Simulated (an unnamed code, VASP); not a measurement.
One calculation of MgSe, two programs

Contents of INCAR:

```
SYSTEM = MgSe
ALGO     = Normal         ! electronic algorithm
EDIFF    = 1E-6           ! SCF threshold, eV
ENCUT    = 600            ! plane-wave cutoff, eV
GGA      = PE             ! functional
GGA_COMPAT= .FALSE.      
ISIF     = 2              ! what is computed and relaxed
ISMEAR   = 0              ! smearing method
LASPH    = .TRUE.         ! aspherical terms in the spheres
LCHARG   = .FALSE.        ! write CHGCAR
LREAL    = .FALSE.        ! projectors in reciprocal space
LWAVE    = .FALSE.        ! write WAVECAR
NBANDS   = 11             ! bands
NELM     = 120            ! most SCF steps
PREC     = Accurate       ! precision mode
SIGMA    = 0.01           ! smearing width, eV
```

KPOINTS

```
k-points
0
G
  5 5 5
  0 0 0
```

File POSCAR:

```
MgSe
1.0
    0.0000000000      2.9083206266      2.9083206266
    2.9083206266      0.0000000000      2.9083206266
    2.9083206266      2.9083206266      0.0000000000
Mg Se
1 1
Direct
    0.0000000000      0.0000000000      0.0000000000
    0.2500000000      0.2500000000      0.2500000000
```

Input for the unnamed code:

```yaml
crystal:
  lattice:
    - [0.0, 2.908320626576675, 2.908320626576675]
    - [2.908320626576675, 0.0, 2.908320626576675]
    - [2.908320626576675, 2.908320626576675, 0.0]
  atoms:
    - { symbol: Mg, position: [0.0, 0.0, 0.0] }
    - { symbol: Se, position: [0.25, 0.25, 0.25] }
basis:
  ecutwfc: 500.0
kpoints:
  mp_grid:
    grid: [5, 5, 5]
hamiltonian:
  pseudopotentials:
    kind: paw
scf:
  occupations:
    method: fixed
output:
  stress: true
```

Alike in both runs: task single point; functional PBE; k mesh 5 × 5 × 5; no spin polarisation.

```csv
,VASP,unnamed code
version,VASP 6.6.1,unnamed code
potentials or method,"VASP PAW PBE potentials, release 64 (Mg, Se), cutoff 600 eV","plane waves, PAW"
occupations,"gaussian, width 0.01 eV",fixed
valence electrons in the cell,8,26
```

```tsv
	VASP	unnamed code	unnamed code less VASP
pressure (GPa)	4.9	4.9	+0.03
```

VASP's potentials hold 8 valence electrons a cell and the unnamed code's 26, so a difference there can come from the potentials and not from the codes.
